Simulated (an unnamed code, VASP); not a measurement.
**ZnO2: VASP beside the unnamed code**

File POSCAR:

```
ZnO2
1.0
    4.8690756061      0.0000000000      0.0000000000
    0.0000000000      4.8690756061      0.0000000000
    0.0000000000      0.0000000000      4.8690756061
Zn O
4 8
Direct
    0.0000000000      0.5000000000      0.5000000000
    0.5000000000      0.5000000000      0.0000000000
    0.5000000000      0.0000000000      0.5000000000
    0.0000000000      0.0000000000      0.0000000000
    0.4121493816      0.0878506184      0.9121493816
    0.0878506184      0.9121493816      0.4121493816
    0.9121493816      0.4121493816      0.0878506184
    0.5878506184      0.5878506184      0.5878506184
    0.4121493816      0.4121493816      0.4121493816
    0.0878506184      0.5878506184      0.9121493816
    0.9121493816      0.0878506184      0.5878506184
    0.5878506184      0.9121493816      0.0878506184
```

File INCAR.step1:

```
SYSTEM = ZnO2
PREC = Accurate
ENCUT = 600
ISMEAR = 0
SIGMA = 0.02
LREAL = .False.
LASPH = .True.
NELM = 100
GGA = PE
ALGO = Normal
EDIFF = 1E-4
LWAVE = .True.
LCHARG = .False.
KPAR = 4
```

File INCAR.step2:

```
SYSTEM = ZnO2
PREC = Accurate
ENCUT = 600
EDIFF = 1E-7
ISMEAR = 0
SIGMA = 0.02
LREAL = .False.
LASPH = .True.
NELM = 100
ALGO = Normal
ISIF = 3
LWAVE = .False.
LCHARG = .False.
METAGGA = R2SCAN
LMIXTAU = .True.
IBRION = 2
NSW = 100
EDIFFG = -0.01
ISTART = 1
KPAR = 4
```

The input KPOINTS:

```
regular mesh
0
Gamma
  6 6 6
  0 0 0
```

Input for the unnamed code:

```yaml
crystal:
  lattice:
    - [4.8690756061, 0.0, 0.0]
    - [0.0, 4.8690756061, 0.0]
    - [0.0, 0.0, 4.8690756061]
  atoms:
    - { symbol: Zn, position: [0.0, 0.5, 0.5] }
    - { symbol: Zn, position: [0.5, 0.5, 0.0] }
    - { symbol: Zn, position: [0.5, 0.0, 0.5] }
    - { symbol: Zn, position: [0.0, 0.0, 0.0] }
    - { symbol: O, position: [0.4121493816, 0.0878506184, 0.9121493816] }
    - { symbol: O, position: [0.0878506184, 0.9121493816, 0.4121493816] }
    - { symbol: O, position: [0.9121493816, 0.4121493816, 0.0878506184] }
    - { symbol: O, position: [0.5878506184, 0.5878506184, 0.5878506184] }
    - { symbol: O, position: [0.4121493816, 0.4121493816, 0.4121493816] }
    - { symbol: O, position: [0.0878506184, 0.5878506184, 0.9121493816] }
    - { symbol: O, position: [0.9121493816, 0.0878506184, 0.5878506184] }
    - { symbol: O, position: [0.5878506184, 0.9121493816, 0.0878506184] }
basis:
  ecutwfc: 500
kpoints:
  mp_grid: { grid: [6, 6, 6] }
hamiltonian:
  xc: r2scan
scf:
  occupations: { method: gaussian, width: 0.02 }
output:
  forces: true
  stress: true
  eigenvalues: true
relax:
  adjacent_minimum: "off"
  f_tol: 0.01
  max_steps: 80
  cell: { stress_tol: 0.05 }
```

Alike in both runs: task relaxation of cell and atoms; functional r2SCAN; k mesh 6 × 6 × 6; occupations gaussian, width 0.02 eV; no spin polarisation.

|  | VASP | unnamed code |
| --- | --- | --- |
| version | VASP 6.6.1 | unnamed code |
| potentials or method | VASP PAW PBE potentials, release 64 (Zn, O) | scalar-relativistic, plane waves, PAW |
| plane-wave cutoff (eV) | 600 | 500 |
| valence electrons in the cell | 96 | 96 |

|  | VASP | unnamed code | unnamed code less VASP |
| --- | --- | --- | --- |
| gap on the k mesh at the Fermi level, each at its own relaxed structure (eV) | 2.82 | 2.89 | +0.080 |
| relaxed volume (Å³/atom) | 9.68 | 9.64 | -0.043 |
| relaxed length of the cell vector where the two differ most in proportion (Å) | 4.880 | 4.873 | -0.0072 |

VASP's potentials were made for PBE, not for r2SCAN.

Cost of the runs:

- unnamed code: 75 s of wall time on 1 thread of an Arm Neoverse V2, started by `dft run input.yaml --threads 1 --pin off --max-ram 3072MiB --backend cpu --events-out ev --progress --plain --runs-dir out`.

Each run was timed once on a shared host, so it is rough. The unnamed code's time covers its whole relaxation, of 4 steps. The unnamed code was a development build. These times show the scale of the cost.
